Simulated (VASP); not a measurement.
CaSe: single point with PBE0

CaSe:

```
CELL_PARAMETERS angstrom
0.00000 2.99490 2.99490
2.99490 0.00000 2.99490
2.99490 2.99490 0.00000
ATOMIC_POSITIONS crystal
Se 0.50000 0.50000 0.50000
Ca 0.00000 0.00000 0.00000
```

```yaml
Program: VASP 6.6.1
Task: single point
Functional: PBE0
Potentials_or_basis: VASP PAW PBE potentials, release 64 (Se, Ca_sv)
Cutoff: 520 eV
k_mesh: 6 × 6 × 6
Occupations: fermi-dirac, width 0.05 eV
Spin: no spin polarisation
```

```yaml
Pressure: -1.2 GPa
Band_gap_on_the_k_mesh: 3.77 eV (least direct gap 4.74 eV)
```

Levels at points of the mesh, in eV from the valence-band top:
```csv
k point,band 6,band 7,band 8,band 9,band 10,band 11
"(0.00, 0.00, 0.00)",0.00,0.00,0.00,4.74,5.67,5.67
"(0.50, 0.00, 0.00)",-3.50,-1.20,-1.20,6.01,7.62,7.75
"(0.50, 0.50, 0.00)",-2.75,-1.02,-1.02,3.77,6.56,7.16
```

Run time: 42 min on 1 thread of Intel(R) Xeon(R) Platinum 8259CL CPU @ 2.50GHz (Skylake/Cascade Lake) (shared host), peak memory 0.21 GiB.

Caveat: the PAW data sets were made with another functional, which shifts forces and pressure a little. A k mesh can miss the band edges.
